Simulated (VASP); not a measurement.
# BN (Cmcm) in VASP: single point with PBE

Aim: the single point of BN with PBE.

Program: VASP 6.6.1. These are calculated values, not measurements. Logs are shortened: lines on timing, memory, paths and dates and some standing lists are left out, and cuts for length are marked.

**1. The cell of the first run**

The typed cell holds 4 atoms: a = 2.488 Å, b = 2.488 Å, c = 6.495 Å, α = 90.00°, β = 90.00°, γ = 120.00°.

**2. Single point, PBE**

File INCAR:

```
SYSTEM = BN
PREC     = Accurate       ! precision mode
ENCUT    = 600            ! plane-wave cutoff, eV
EDIFF    = 1E-6           ! SCF threshold, eV
ISMEAR   = -1             ! smearing method
SIGMA    = 0.01           ! smearing width, eV
LREAL    = .False.        ! projectors in reciprocal space
LASPH    = .True.         ! aspherical terms in the spheres
NELM     = 120            ! most SCF steps
ALGO     = Normal         ! electronic algorithm
ISIF     = 2              ! what is computed and relaxed
LWAVE    = .False.        ! write WAVECAR
LCHARG   = .False.        ! write CHGCAR
GGA      = PE             ! functional
NBANDS   = 16             ! bands
GGA_COMPAT= .False.
```

File KPOINTS:

```
Automatic mesh
0
Gamma
  8 8 4
  0 0 0
```

File POSCAR:

```
BN
1.0
    2.4883437615      0.0000000000      0.0000000000
   -1.2441718807      2.1549689108      0.0000000000
    0.0000000000      0.0000000000      6.4954828762
B N
2 2
Direct
    0.3335905390      0.6664094606      0.2500000001
    0.6664094605      0.3335905390      0.7500000004
    0.3342207759      0.6657792237      0.7500000004
    0.6657792236      0.3342207759      0.2500000001
```

Potentials or basis: VASP PAW PBE potentials, release 64 (B, N).

On the command line:

```
$ cat potpaw_PBE.64/B/POTCAR potpaw_PBE.64/N/POTCAR > POTCAR
$ mpirun -np 1 vasp_std > vasp.out
```

OUTCAR:

```text
SYSTEM = BN
   PREC = Accurate
   ENCUT = 600
   EDIFF = 1E-6
   ISMEAR = -1
   LREAL = .False.
   LASPH = .True.
   NELM = 120
   ISIF = 2
   GGA = PE

 ion  position               nearest neighbor table
   1  0.334  0.666  0.250-   4 1.43   4 1.44   4 1.44
   2  0.666  0.334  0.750-   3 1.43   3 1.44   3 1.44
   3  0.334  0.666  0.750-   2 1.43   2 1.44   2 1.44
   4  0.666  0.334  0.250-   1 1.43   1 1.44   1 1.44

  LATTYP: Found a hexagonal cell.
 ALAT       =     2.4883437615
 C/A-ratio  =     2.6103639604

  Lattice vectors:

 A1 = (   2.4883437615,   0.0000000000,   0.0000000000)
 A2 = (  -1.2441718807,   2.1549689108,   0.0000000000)
 A3 = (   0.0000000000,   0.0000000000,   6.4954828762)

Analysis of symmetry for initial positions (statically):
=====================================================================
 Subroutine PRICEL returns:
 Original cell was already a primitive cell.

 Routine SETGRP: Setting up the symmetry group for a
 hexagonal supercell.

 Subroutine GETGRP returns: Found  8 space group operations
 (whereof  4 operations were pure point group operations)
 out of a pool of 24 trial point group operations.

The static configuration has the point symmetry C_2h.
 The point group associated with its full space group is D_2h.

Analysis of symmetry for dynamics (positions and initial velocities):
=====================================================================
 Subroutine PRICEL returns:
 Original cell was already a primitive cell.

 Routine SETGRP: Setting up the symmetry group for a
 hexagonal supercell.

 Subroutine GETGRP returns: Found  8 space group operations
 (whereof  4 operations were pure point group operations)
 out of a pool of 24 trial point group operations.

The dynamic configuration has the point symmetry C_2h.
 The point group associated with its full space group is D_2h.

 Subroutine INISYM returns: Found  8 space group operations
 (whereof  4 operations are pure point group operations),
 and found     1 'primitive' translations

----------------------------------------------------------------------------------------

                                     Primitive cell

  volume of cell :      34.8308

  direct lattice vectors                    reciprocal lattice vectors
     2.488343761  0.000000000  0.000000000     0.401873734  0.232021909  0.000000000
    -1.244171881  2.154968911  0.000000000     0.000000000  0.464043818  0.000000000
     0.000000000  0.000000000  6.495482876     0.000000000  0.000000000  0.153953142

  length of vectors
     2.488343761  2.488343761  6.495482876     0.464043818  0.464043818  0.153953142

  position of ions in fractional coordinates (direct lattice)
     0.333590539  0.666409461  0.250000000
     0.666409460  0.333590539  0.750000000
     0.334220776  0.665779224  0.750000000
     0.665779224  0.334220776  0.250000000

  ion indices of the primitive-cell ions
   primitive index   ion index
                 1           1
                 2           2
                 3           3
                 4           4

----------------------------------------------------------------------------------------

 KPOINTS: Automatic mesh

Automatic generation of k-mesh.
 Grid dimensions read from file:
 generate k-points for:    8    8    4

 Generating k-lattice:

  Cartesian coordinates                     Fractional coordinates (reciprocal lattice)
     0.050234217  0.029002739  0.000000000     0.125000000 -0.000000000  0.000000000
     0.000000000  0.058005477  0.000000000     0.000000000  0.125000000  0.000000000
     0.000000000  0.000000000  0.038488286     0.000000000  0.000000000  0.250000000

  Length of vectors
     0.058005477  0.058005477  0.038488286

  Shift w.r.t. Gamma in fractional coordinates (k-lattice)
     0.000000000  0.000000000  0.000000000

 Subroutine IBZKPT returns following result:
 ===========================================

 Found     63 irreducible k-points:

 Following reciprocal coordinates:
            Coordinates               Weight
  0.000000  0.000000  0.000000      1.000000
  0.125000 -0.000000  0.000000      4.000000
 -0.125000  0.125000  0.000000      2.000000
  0.250000 -0.000000  0.000000      4.000000
 -0.250000  0.250000  0.000000      2.000000
  0.375000 -0.000000  0.000000      4.000000
[... 16 lines left out ...]
  0.125000 -0.000000  0.250000      8.000000
 -0.125000  0.125000  0.250000      4.000000
 [... further k-points ...]
   k-points           NKPTS =     63   k-points in BZ     NKDIM =     63   number of bands    NBANDS=     16
   number of dos      NEDOS =    301   number of ions     NIONS =      4
   total plane-waves  NPLWV =  21600
   dimension x,y,z NGX =    20 NGY =   20 NGZ =   54
   dimension x,y,z NGXF=    40 NGYF=   40 NGZF=  108
   ions per type =               2   2
   NGX,Y,Z   is equivalent  to a cutoff of  13.36, 13.36, 13.82 a.u.
   NGXF,Y,Z  is equivalent  to a cutoff of  26.72, 26.72, 27.64 a.u.
 SYSTEM =  BN
   PREC   = accura    normal or accurate (medium, high low for compatibility)
   ISTART =      0    job   : 0-new  1-cont  2-samecut
   ICHARG =      2    charge: 1-file 2-atom 10-const
   ISPIN  =      1    spin polarized calculation?
   LNONCOLLINEAR =      F non collinear calculations
   LSORBIT =      F    spin-orbit coupling
   LASPH  =      T    aspherical Exc in radial PAW
   ENCUT  =  600.0 eV  44.10 Ry    6.64 a.u.   4.97  4.97 12.97*2*pi/ulx,y,z
   NELM   =    120;   NELMIN=  2; NELMDL= -5     # of ELM steps
   EDIFF  = 0.1E-05   stopping-criterion for ELM
   LREAL  =      F    real-space projection
[... 7 lines left out ...]
   TEBEG  =    0.0;   TEEND  =   0.0 temperature during run
   PSTRESS=    0.0 pullay stress
   NELECT =      16.0000    total number of electrons
   NUPDOWN=      -1.0000    fix difference up-down
   EMIN   =  10.00;   EMAX   =-10.00  energy-range for DOS
   EFERMI =   0.00;   METHOD = LEGACY
   ISMEAR =    -1;   SIGMA  =   0.01  broadening in eV -4-tet -1-fermi 0-gaus
   EFERMI_NEDOS =   21; number of points for ismear=-14 and -15
   IALGO  =     38    algorithm
   IMIX   =      4    mixing-type and parameters
     AMIX     =   0.40;   BMIX     =  1.00
     AMIX_MAG =   1.60;   BMIX_MAG =  1.00
  volume/ion in A,a.u.               =       8.71        58.76
  Fermi-wavevector in a.u.,A,eV,Ry     =   1.263166  2.387038 21.709310  1.595589
  Thomas-Fermi vector in A             =   2.396537
   LORBIT       =      0    0 simple, 1 ext, 2 COOP (PROOUT), +10 PAW based schemes
   GGA     = PE    functional components
   LHFCALC =     F    Hartree Fock is set to
   AEXX    =    0.0000 exact exchange contribution
   IVDW    =     0    specifies the selected vdW correction
   LEPSILON=     F    determine dielectric tensor
   LRPA    =     F    only Hartree local field effects (RPA)
 non-spin polarized calculation
  energy-cutoff  :      600.00
  volume of cell :       34.83
 maximum number of plane-waves:      1182
   NGX =  9   NGY =  9   NGZ = 25

 number of electron      15.9999998 magnetization

 Free energy of the ion-electron system (eV)
  ---------------------------------------------------
  ext. energy  EPLUGINS =         0.00000000
  ---------------------------------------------------
  free energy    TOTEN  =       -35.12072182 eV

  energy without entropy =      -35.12072182  energy(sigma->0) =      -35.12072182

 E-fermi :   2.7966     XC(G=0): -10.2555

 val. band max:        2.5600598306   @ k =   0.3750   0.2500   0.0000
 cond. band min:       6.7937973283   @ k =   0.5000   0.5000   0.0000
 fundamental gap:      4.2337374978
 Fermi energy:         2.7965732519

 k-point     1 :       0.0000    0.0000    0.0000
  band No.  band energies     occupation
      1     -15.4012      2.00000
      2     -15.0559      2.00000
      3      -3.8725      2.00000
      4      -1.5236      2.00000
      5       1.1677      2.00000
      6       1.2125      2.00000
[... 8 lines left out ...]
     15      15.2002      0.00000
     16      15.8060      0.00000

 k-point     2 :       0.1250   -0.0000    0.0000
  band No.  band energies     occupation
      1     -15.0917      2.00000
      2     -14.7582      2.00000
      3      -3.4472      2.00000
      4      -1.1455      2.00000
      5       0.0438      2.00000
      6       0.0879      2.00000
[... 8 lines left out ...]
     15      15.7248      0.00000
     16      16.1521      0.00000

 k-point     3 :      -0.1250    0.1250    0.0000
  band No.  band energies     occupation
      1     -15.0924      2.00000
      2     -14.7590      2.00000
      3      -3.4463      2.00000
      4      -1.1444      2.00000
      5      -0.0204      2.00000
      6       0.0225      2.00000
[... 8 lines left out ...]
     15      15.6152      0.00000
     16      16.1904      0.00000

 k-point     4 :       0.2500   -0.0000    0.0000
  band No.  band energies     occupation
      1     -14.2042      2.00000
      2     -13.9087      2.00000
      3      -2.5777      2.00000
      4      -2.5014      2.00000
      5      -2.2103      2.00000
      6      -0.4540      2.00000
[... 8 lines left out ...]
     15      18.3546      0.00000
     16      18.8283      0.00000
[... 324 lines left out ...]
 k-point    22 :       0.0000    0.0000    0.2500
  band No.  band energies     occupation
      1     -15.3537      2.00000
      2     -15.1097      2.00000
      3      -3.5878      2.00000
      4      -1.9529      2.00000
      5       1.1743      2.00000
      6       1.2059      2.00000
[... 8 lines left out ...]
     15      15.3993      0.00000
     16      15.7631      0.00000

 k-point    23 :       0.1250   -0.0000    0.2500
  band No.  band energies     occupation
      1     -15.0456      2.00000
      2     -14.8101      2.00000
      3      -3.1687      2.00000
      4      -1.5690      2.00000
      5       0.0539      2.00000
      6       0.0896      2.00000
[... 8 lines left out ...]
     15      15.6977      0.00000
     16      15.7850      0.00000

 k-point    24 :      -0.1250    0.1250    0.2500
  band No.  band energies     occupation
      1     -15.0464      2.00000
      2     -14.8109      2.00000
      3      -3.1679      2.00000
      4      -1.5682      2.00000
      5      -0.0106      2.00000
      6       0.0247      2.00000
[... 8 lines left out ...]
     15      15.5947      0.00000
     16      15.8066      0.00000

 [... further k-points ...]

------------------------ aborting loop because EDIFF is reached ----------------------------------------

  FORCE on cell =-STRESS in cart. coord.  units (eV):
  Direction    XX          YY          ZZ          XY          YZ          ZX
  --------------------------------------------------------------------------------------
  -------------------------------------------------------------------------------------
  Total        2.4355714      2.2942292      0.7818312     -0.1224059      0.0000000     -0.0000000
  in kB      112.0336841    105.5320961     35.9633995     -5.6305404      0.0000000     -0.0000000
  external PRESSURE =      84.5097266 kB  Pullay stress =       0.0000000 kB

 VOLUME and BASIS-vectors are now :
 -----------------------------------------------------------------------------
  energy-cutoff  :      600.00
  volume of cell :       34.83
      direct lattice vectors                 reciprocal lattice vectors
     2.488343761  0.000000000  0.000000000     0.401873734  0.232021909  0.000000000
    -1.244171881  2.154968911  0.000000000     0.000000000  0.464043818  0.000000000
     0.000000000  0.000000000  6.495482876     0.000000000  0.000000000  0.153953142

 POSITION                                       TOTAL-FORCE (eV/Angst)
 -----------------------------------------------------------------------------------
      0.00096      1.43609      1.62387        -0.187230      0.108098     -0.000000
      1.24321      0.71888      4.87161         0.187230     -0.108098      0.000000
      0.00331      1.43473      4.87161        -0.187832      0.108445      0.000000
      1.24086      0.72024      1.62387         0.187832     -0.108445     -0.000000
 -----------------------------------------------------------------------------------
    total drift:                                0.000000      0.000000      0.000000

  FREE ENERGIE OF THE ION-ELECTRON SYSTEM (eV)
  ---------------------------------------------------
  free  energy   TOTEN  =       -35.1207218183 eV

  energy  without entropy=      -35.1207218183  energy(sigma->0) =      -35.12072182
```

Run time: 63 s. Hardware: 1 thread of Intel Xeon 8259CL, shared host; peak memory 0.17 GiB.

Results:

| Property | Result |
| --- | --- |
| Free energy | -35.1207 eV |
| Pressure | 8.5 GPa |
| Largest force | 0.217 eV/Å |
| Band gap on the k mesh | 4.23 eV (least direct gap 4.65 eV) |

Forces in eV/Å, atoms in the order of the input:
```
B   -0.187  0.108  0.000
B    0.187 -0.108  0.000
N   -0.188  0.108  0.000
N    0.188 -0.108  0.000
```

Caveat: the stress differs along the axes, from 4 to 11 GPa; this functional lacks dispersion, which binds layers or chains, so the pressure and a relaxed spacing across them are unreliable.
